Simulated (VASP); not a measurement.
C, 2 atoms in the cell. Symmetry: C2/m, No. 12, monoclinic system. The conventional cell has a = 4.255 Å, b = 2.457 Å, c = 3.765 Å, α = 90.00°, β = 111.49°, γ = 90.00°. C (site symmetry m) has 3 C at 1.42 Å within 1.9 Å. 

* Program: VASP 6.6.1
* Task: single point
* Functional: HSE06
* Potentials or basis: VASP PAW PBE potentials, release 64 (C)
* Cutoff: 520 eV
* k mesh: 8 × 8 × 6
* Occupations: fermi-dirac, width 0.05 eV
* Spin: no spin polarisation
* Dipole correction: no
* Grid for exact exchange (PRECFOCK): Normal
* Further INCAR settings: ALGO = Normal; EDIFF = 1e-06; NBANDS = 11
* Share of exact exchange: 0.25
* Screening parameter: 0.2079 1/Å

Potentials or basis: VASP PAW PBE potentials, release 64 (C).

Command:

```console
$ cat potpaw_PBE.64/C/POTCAR > POTCAR
$ cp INCAR.step1 INCAR
$ mpirun -np 1 vasp_std > vasp.out
$ cp INCAR.step2 INCAR
$ mpirun -np 1 vasp_std > vasp.out
```

Hardware: 1 thread of Oxide Virtual Turin-like Processor, with other jobs on the host.

**Question.** How long does it take, and how much memory?

**Answer.** Wall time 52 min on 1 thread of Oxide Virtual Turin-like Processor (shared host), peak memory 0.21 GiB. Counts: k points 114.
